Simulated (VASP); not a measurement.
# B32As32H (a cell with a defect) in VASP: single point with PBEsol

Aim: the single point of B32As32H (a cell with a defect) with PBEsol.

All numbers are computed with VASP 6.6.1; they aren't measurements. Logs are shortened: lines on timing, memory, paths and dates and some standing lists are left out, and cuts for length are marked.

## (1) The cell of the first run

The cell holds a defect, 65 atoms: a = 9.536 Å, b = 9.536 Å, c = 9.536 Å, α = 90.00°, β = 90.00°, γ = 90.00°.

## (2) Single point, PBEsol, collinear spin

Contents of INCAR:

```
PREC     = Accurate       # precision mode
ENCUT    = 420            # plane-wave cutoff, eV
EDIFF    = 1E-6           # SCF threshold, eV
ISMEAR   = -1             # smearing method
SIGMA    = 0.05           # smearing width, eV
LREAL    = Auto         
LASPH    = T              # aspherical terms in the spheres
NELM     = 200            # most SCF steps
ALGO     = Normal         # electronic algorithm
ISIF     = 2              # what is computed and relaxed
LWAVE    = F              # write WAVECAR
LCHARG   = T              # write CHGCAR
ISPIN    = 2              # spin polarisation
MAGMOM   = 0 0 0 0 0 0 0 0.167 0 0 0 0 0 0 0 0.167 0 0 0 0 0 0 0 0.167 0 0 0 0 0 0 0 0.167 0 0 0 0 0 0 0 0.167 0 0 0 0 0 0 0 0 0 0 0 0 0 0 0 0 0 0 0 0 0 0 0 0 0.167 # initial moments
LORBIT   = 11             # projections on sites
GGA      = PS             # functional
LELF     = T              # ELF
LVHAR    = T            
ISYM     = 0            
NBANDS   = 170            # bands
GGA_COMPAT= F
```

Contents of KPOINTS:

```
Automatic mesh
0
Gamma
  1 1 1
  0.25 0.25 0.25
```

Contents of POSCAR:

```
B32As32H
1.0
    9.5357640000      0.0000000000      0.0000000000
    0.0000000000      9.5357640000      0.0000000000
    0.0000000000      0.0000000000      9.5357640000
B As H
32 32 1
Direct
    0.9996080000      0.9990760000      0.9996140000
    0.0023340000      0.0017860000      0.5002700000
    0.9986730000      0.4990430000      0.0009690000
    0.9986890000      0.5001610000      0.5004860000
    0.4995770000      0.9981230000      0.0009740000
    0.5006970000      0.9981610000      0.5004900000
    0.4985310000      0.4979800000      0.0021130000
    0.4931790000      0.4926470000      0.5005620000
    0.2491820000      0.2486390000      0.0009980000
    0.2473440000      0.2468040000      0.5003190000
    0.2469780000      0.7486840000      0.0025370000
    0.2495210000      0.7487840000      0.5009080000
    0.7492240000      0.2464210000      0.0025570000
    0.7493140000      0.2489800000      0.5008950000
    0.7492730000      0.7487280000      0.0008910000
    0.7706600000      0.7700480000      0.4779460000
    0.2501490000      0.9989180000      0.2503970000
    0.2493490000      0.9980990000      0.7504100000
    0.2493850000      0.4989950000      0.2515090000
    0.2474990000      0.4980580000      0.7513510000
    0.7498640000      0.0020600000      0.2475440000
    0.7492840000      0.9981660000      0.7495690000
    0.7493120000      0.4997630000      0.2510930000
    0.7491150000      0.4924610000      0.7576660000
    0.9994380000      0.2496040000      0.2504050000
    0.9986320000      0.2488260000      0.7504060000
    0.0026660000      0.7493410000      0.2474730000
    0.9987050000      0.7487270000      0.7495650000
    0.4995570000      0.2488600000      0.2514960000
    0.4986040000      0.2469640000      0.7513460000
    0.5002960000      0.7487400000      0.2511050000
    0.4930120000      0.7486140000      0.7576540000
    0.1244830000      0.1239570000      0.1258560000
    0.1248610000      0.1243310000      0.6263260000
    0.1251790000      0.6240060000      0.1255930000
    0.1242230000      0.6240190000      0.6259400000
    0.6245540000      0.1245960000      0.1256180000
    0.6245710000      0.1236820000      0.6259470000
    0.6244280000      0.6238770000      0.1260560000
    0.5942660000      0.5937570000      0.6574710000
    0.3740930000      0.3735620000      0.1273240000
    0.3700330000      0.3694980000      0.6266500000
    0.3746140000      0.8733580000      0.1261310000
    0.3753130000      0.8733390000      0.6257410000
    0.8739110000      0.3740720000      0.1261150000
    0.8738480000      0.3747730000      0.6257350000
    0.8752330000      0.8746980000      0.1249850000
    0.8793210000      0.8787700000      0.6245280000
    0.3747020000      0.1235420000      0.3764120000
    0.3740980000      0.1226680000      0.8765480000
    0.3749900000      0.6242480000      0.3767910000
    0.3698250000      0.6230000000      0.8803190000
    0.8749730000      0.1251020000      0.3753990000
    0.8739980000      0.1235820000      0.8757160000
    0.8798210000      0.6258480000      0.3701460000
    0.8738330000      0.6242470000      0.8759080000
    0.1240570000      0.3741480000      0.3764250000
    0.1232040000      0.3735530000      0.8765580000
    0.1256640000      0.8744380000      0.3753840000
    0.1241090000      0.8734560000      0.8757130000
    0.6247990000      0.3744780000      0.3767870000
    0.6235480000      0.3692690000      0.8803310000
    0.6263710000      0.8791790000      0.3702380000
    0.6248010000      0.8733030000      0.8759120000
    0.6972820000      0.6961390000      0.5526770000
```

Potentials or basis: VASP PAW PBE potentials, release 64 (B, As, H).

The run is started by

```console
> cat potpaw_PBE.64/B/POTCAR potpaw_PBE.64/As/POTCAR potpaw_PBE.64/H/POTCAR > POTCAR
> mpirun -np 1 vasp_std > vasp.out
```

OUTCAR:

```text
PREC = Accurate
   ENCUT = 420
   EDIFF = 1E-6
   ISMEAR = -1
   LREAL = Auto
   LASPH = T
   NELM = 200
   ISIF = 2
   ISPIN = 2
   LORBIT = 11
   GGA = PS
   ISYM = 0

 ion  position               nearest neighbor table
   1  1.000  0.999  1.000-  54 2.06  60 2.06  47 2.06  33 2.07
   2  0.002  0.002  0.500-  48 2.04  34 2.04  53 2.07  59 2.07
   3  0.999  0.499  0.001-  58 2.06  45 2.06  56 2.07  35 2.07
   4  0.999  0.500  0.500-  36 2.06  55 2.07  57 2.07  46 2.07
   5  0.500  0.998  0.001-  50 2.06  43 2.06  64 2.07  37 2.07
   6  0.501  0.998  0.500-  38 2.06  63 2.07  44 2.07  49 2.07
[... 56 lines left out ...]
  63  0.626  0.879  0.370-  16 2.01  21 2.03   6 2.07  31 2.07
  64  0.625  0.873  0.876-  15 2.06  32 2.07   5 2.07  22 2.07
  65  0.697  0.696  0.553-  16 1.22  40 1.71

IMPORTANT INFORMATION: All symmetrisations will be switched off!
NOSYMM: (Re-)initialisation of all symmetry stuff for point group C_1.

----------------------------------------------------------------------------------------

                                     Primitive cell

  volume of cell :     867.0946

  direct lattice vectors                    reciprocal lattice vectors
     9.535764000  0.000000000  0.000000000     0.104868367  0.000000000  0.000000000
     0.000000000  9.535764000  0.000000000     0.000000000  0.104868367  0.000000000
     0.000000000  0.000000000  9.535764000     0.000000000  0.000000000  0.104868367

  length of vectors
     9.535764000  9.535764000  9.535764000     0.104868367  0.104868367  0.104868367

  position of ions in fractional coordinates (direct lattice)
     0.999608000  0.999076000  0.999614000
     0.002334000  0.001786000  0.500270000
     0.998673000  0.499043000  0.000969000
     0.998689000  0.500161000  0.500486000
     0.499577000  0.998123000  0.000974000
     0.500697000  0.998161000  0.500490000
[... 57 lines left out ...]
     0.624801000  0.873303000  0.875912000
     0.697282000  0.696139000  0.552677000

  ion indices of the primitive-cell ions
   primitive index   ion index
                 1           1
                 2           2
                 3           3
                 4           4
                 5           5
                 6           6
[... 57 lines left out ...]
                64          64
                65          65

----------------------------------------------------------------------------------------

 KPOINTS: Automatic mesh

Automatic generation of k-mesh.
 Grid dimensions read from file:
 generate k-points for:    1    1    1

 Generating k-lattice:

  Cartesian coordinates                     Fractional coordinates (reciprocal lattice)
     0.104868367  0.000000000  0.000000000     1.000000000  0.000000000  0.000000000
     0.000000000  0.104868367  0.000000000     0.000000000  1.000000000  0.000000000
     0.000000000  0.000000000  0.104868367     0.000000000  0.000000000  1.000000000

  Length of vectors
     0.104868367  0.104868367  0.104868367

  Shift w.r.t. Gamma in fractional coordinates (k-lattice)
     0.250000000  0.250000000  0.250000000

 Subroutine IBZKPT returns following result:
 ===========================================

 Found      4 irreducible k-points:

 Following reciprocal coordinates:
            Coordinates               Weight
  0.250000  0.250000  0.250000      2.000000
 -0.250000  0.250000  0.250000      2.000000
[... 18 lines left out ...]
   ENCUT  =  420.0 eV  30.87 Ry    5.56 a.u.  15.93 15.93 15.93*2*pi/ulx,y,z
   NELM   =    200;   NELMIN=  2; NELMDL= -5     # of ELM steps
   EDIFF  = 0.1E-05   stopping-criterion for ELM
   LREAL  =      T    real-space projection
   EDIFFG = 0.1E-04   stopping-criterion for IOM
   NSW    =      0    number of steps for IOM
   IBRION =     -1    ionic relax: 0-MD 1-quasi-New 2-CG
   NFREE  =      0    steps in history (QN), initial steepest desc. (CG)
   ISIF   =      2    stress and relaxation
   ISYM   =      0    0-nonsym 1-usesym 2-fastsym
   POTIM  = 0.5000    time-step for ionic-motion
   TEBEG  =    0.0;   TEEND  =   0.0 temperature during run
   PSTRESS=    0.0 pullay stress
   NELECT =     257.0000    total number of electrons
   NUPDOWN=      -1.0000    fix difference up-down
   EMIN   =  10.00;   EMAX   =-10.00  energy-range for DOS
   EFERMI =   0.00;   METHOD = LEGACY
   ISMEAR =    -1;   SIGMA  =   0.05  broadening in eV -4-tet -1-fermi 0-gaus
   EFERMI_NEDOS =   21; number of points for ismear=-14 and -15
   IALGO  =     38    algorithm
   IMIX   =      4    mixing-type and parameters
     AMIX     =   0.40;   BMIX     =  1.00
     AMIX_MAG =   1.60;   BMIX_MAG =  1.00
  volume/ion in A,a.u.               =      13.34        90.02
  Fermi-wavevector in a.u.,A,eV,Ry     =   1.091517  2.062667 16.210099  1.191409
  Thomas-Fermi vector in A             =   2.227763
   LORBIT       =     11    0 simple, 1 ext, 2 COOP (PROOUT), +10 PAW based schemes
   GGA     = PS    functional components
   LHFCALC =     F    Hartree Fock is set to
   AEXX    =    0.0000 exact exchange contribution
   IVDW    =     0    specifies the selected vdW correction
   LEPSILON=     F    determine dielectric tensor
   LRPA    =     F    only Hartree local field effects (RPA)
 spin polarized calculation
  energy-cutoff  :      420.00
  volume of cell :      867.09
 maximum number of plane-waves:     16959
   NGX = 31   NGY = 31   NGZ = 31

 number of electron     256.9999937 magnetization       0.7062159

 Free energy of the ion-electron system (eV)
  ---------------------------------------------------
  ext. energy  EPLUGINS =         0.00000000
  ---------------------------------------------------
  free energy    TOTEN  =      -391.45464957 eV

  energy without entropy =     -391.42356934  energy(sigma->0) =     -391.43910946

 E-fermi :   6.8274     XC(G=0): -10.7641

 val. band max:        6.6372642969   @ k =  -0.2500   0.2500   0.2500
 cond. band min:       6.8328588235   @ k =  -0.2500  -0.2500   0.2500
 fundamental gap:      0.1955945266
 Fermi energy:         6.8273813488

 spin component 1

 k-point     1 :       0.2500    0.2500    0.2500
  band No.  band energies     occupation
      1      -9.1729      1.00000
      2      -8.5640      1.00000
      3      -8.4721      1.00000
      4      -8.4496      1.00000
      5      -7.9085      1.00000
      6      -7.8337      1.00000
[... 561 lines left out ...]
    139       8.8516      0.00000
    140       8.8690      0.00000
 Fermi energy:         6.8273813488

 spin component 2

 k-point     1 :       0.2500    0.2500    0.2500
  band No.  band energies     occupation
      1      -9.1562      1.00000
      2      -8.5372      1.00000
      3      -8.4662      1.00000
      4      -8.4351      1.00000
      5      -7.8865      1.00000
      6      -7.8278      1.00000
[... 561 lines left out ...]
    139       8.8599      0.00000
    140       8.8787      0.00000
 [bands above 140 left out]

------------------------ aborting loop because EDIFF is reached ----------------------------------------

  FORCE on cell =-STRESS in cart. coord.  units (eV):
  Direction    XX          YY          ZZ          XY          YZ          ZX
  --------------------------------------------------------------------------------------
  -------------------------------------------------------------------------------------
  Total       12.0445466     12.0452551     12.1713177      3.6141321     -5.1770204     -5.1940852
  in kB       22.2553565     22.2566656     22.4895983      6.6780262     -9.5658589     -9.5973905
  external PRESSURE =      22.3338735 kB  Pullay stress =       0.0000000 kB

 VOLUME and BASIS-vectors are now :
 -----------------------------------------------------------------------------
  energy-cutoff  :      420.00
  volume of cell :      867.09
      direct lattice vectors                 reciprocal lattice vectors
     9.535764000  0.000000000  0.000000000     0.104868367  0.000000000  0.000000000
     0.000000000  9.535764000  0.000000000     0.000000000  0.104868367  0.000000000
     0.000000000  0.000000000  9.535764000     0.000000000  0.000000000  0.104868367

 POSITION                                       TOTAL-FORCE (eV/Angst)
 -----------------------------------------------------------------------------------
      9.53203      9.52695      9.53208         0.028006      0.028431      0.050861
      0.02226      0.01703      4.77046         0.022555      0.023203      0.032082
      9.52311      4.75876      0.00924         0.038235      0.043711      0.034525
      9.52326      4.76942      4.77252         0.036565      0.033075      0.034415
      4.76385      9.51787      0.00929         0.043933      0.039108      0.034286
      4.77453      9.51823      4.77255         0.032863      0.036247      0.034758
[... 57 lines left out ...]
      5.95795      8.32761      8.35249        -0.039043     -0.018097     -0.045490
      6.64912      6.63822      5.27020        -0.011645     -0.008250     -0.014003
 -----------------------------------------------------------------------------------
    total drift:                               -0.007204     -0.059570      0.069090

  FREE ENERGIE OF THE ION-ELECTRON SYSTEM (eV)
  ---------------------------------------------------
  free  energy   TOTEN  =      -391.4546495724 eV

  energy  without entropy=     -391.4235693406  energy(sigma->0) =     -391.43910946

 total charge

# of ion       s       p       d       tot
------------------------------------------
    1        0.656   1.179   0.000   1.835
    2        0.658   1.190   0.000   1.848
    3        0.655   1.175   0.000   1.830
    4        0.655   1.172   0.000   1.827
    5        0.655   1.175   0.000   1.830
    6        0.655   1.172   0.000   1.827
[... 57 lines left out ...]
   64        1.175   1.666   0.089   2.930
   65        0.617   0.035   0.000   0.652
--------------------------------------------------
tot         59.284  91.408   2.913 153.605

 magnetization (x)

# of ion       s       p       d       tot
------------------------------------------
    1       -0.000  -0.000   0.000  -0.000
    2        0.000   0.001   0.000   0.002
    3        0.000   0.001   0.000   0.001
    4        0.000   0.001   0.000   0.001
    5        0.000   0.001   0.000   0.001
    6        0.000   0.001   0.000   0.001
[... 57 lines left out ...]
   64        0.001   0.002   0.001   0.003
   65        0.005   0.009   0.000   0.015
--------------------------------------------------
tot          0.063   0.290   0.030   0.382
```

It took 25 min on 1 thread of Intel Xeon 8259CL, shared host; peak memory 1.1 GiB.

What came out:

```
Free energy                                           : -391.4546 eV
Pressure                                              : 2.2 GPa
Largest force                                         : 0.239 eV/Å
Net moment                                            : 0.71 μB per cell
Site moments                                          : B -0.00, +0.00, +0.01, +0.08 (each value once); As +0.00, +0.16, +0.01 (each value once); H +0.01 μB
Valence electrons inside the program's atomic spheres : B 1.83, 1.85, 1.86, 1.97 (each value once); As 2.93, 2.95, 2.94, 2.96 (each value once); H 0.65
```

Forces in eV/Å, atoms in the order of the input:
```
B    0.028  0.028  0.051
B    0.023  0.023  0.032
B    0.038  0.044  0.035
B    0.037  0.033  0.034
B    0.044  0.039  0.034
B    0.033  0.036  0.035
B    0.036  0.037  0.050
B    0.053  0.054  0.152
B    0.034  0.034  0.029
B    0.005  0.005  0.062
B    0.072  0.090  0.047
B    0.033  0.032  0.038
B    0.089  0.071  0.047
B    0.032  0.033  0.039
B    0.043  0.044  0.040
B    0.120  0.121  0.155
B    0.042  0.037  0.032
B    0.044  0.022  0.047
B    0.026  0.050  0.036
B    0.047  0.024  0.020
B    0.077  0.038  0.023
B    0.025  0.022  0.053
B    0.038  0.040  0.027
B    0.103  0.027  0.006
B    0.037  0.041  0.031
B    0.021  0.044  0.047
B    0.037  0.079  0.025
B    0.022  0.026  0.053
B    0.048  0.027  0.036
B    0.023  0.047  0.021
B    0.039  0.039  0.027
B    0.026  0.103  0.006
As  -0.030 -0.028 -0.025
As  -0.015 -0.013 -0.089
As  -0.064 -0.091 -0.038
As  -0.034 -0.032 -0.043
As  -0.097 -0.060 -0.036
As  -0.037 -0.032 -0.042
As  -0.044 -0.041 -0.025
As  -0.131 -0.126 -0.155
As  -0.035 -0.047 -0.027
As  -0.006 -0.011 -0.021
As  -0.056 -0.044 -0.028
As  -0.046 -0.047 -0.022
As  -0.041 -0.058 -0.030
As  -0.034 -0.044 -0.031
As  -0.042 -0.032 -0.053
As  -0.037 -0.039 -0.148
As  -0.036 -0.039 -0.038
As  -0.042 -0.050 -0.034
As  -0.024 -0.023 -0.046
As  -0.025 -0.054 -0.024
As  -0.014 -0.043 -0.020
As  -0.039 -0.033 -0.047
As  -0.038 -0.110 -0.013
As  -0.013 -0.039 -0.050
As  -0.032 -0.039 -0.042
As  -0.045 -0.043 -0.039
As  -0.046 -0.012 -0.012
As  -0.032 -0.040 -0.047
As  -0.019 -0.027 -0.050
As  -0.056 -0.032 -0.024
As  -0.113 -0.033 -0.014
As  -0.039 -0.018 -0.045
H   -0.012 -0.008 -0.014
```

Levels at points of the mesh, in eV from the Fermi level:
Spin up:
```
           k point  band 126  band 127  band 128  band 129  band 130  band 131  band 132  band 133
(0.25, 0.25, 0.25)     -1.94     -1.23     -1.21     -0.20      0.75      0.82      0.97      1.23
```
Spin down:
```csv
k point,band 124,band 125,band 126,band 127,band 128,band 129,band 130,band 131,band 132,band 133
"(0.25, 0.25, 0.25)",-1.97,-1.96,-1.93,-1.21,-1.20,0.06,0.77,0.82,0.99,1.24
```

Caveat: the PAW data sets were made with another functional, which shifts forces and pressure a little.
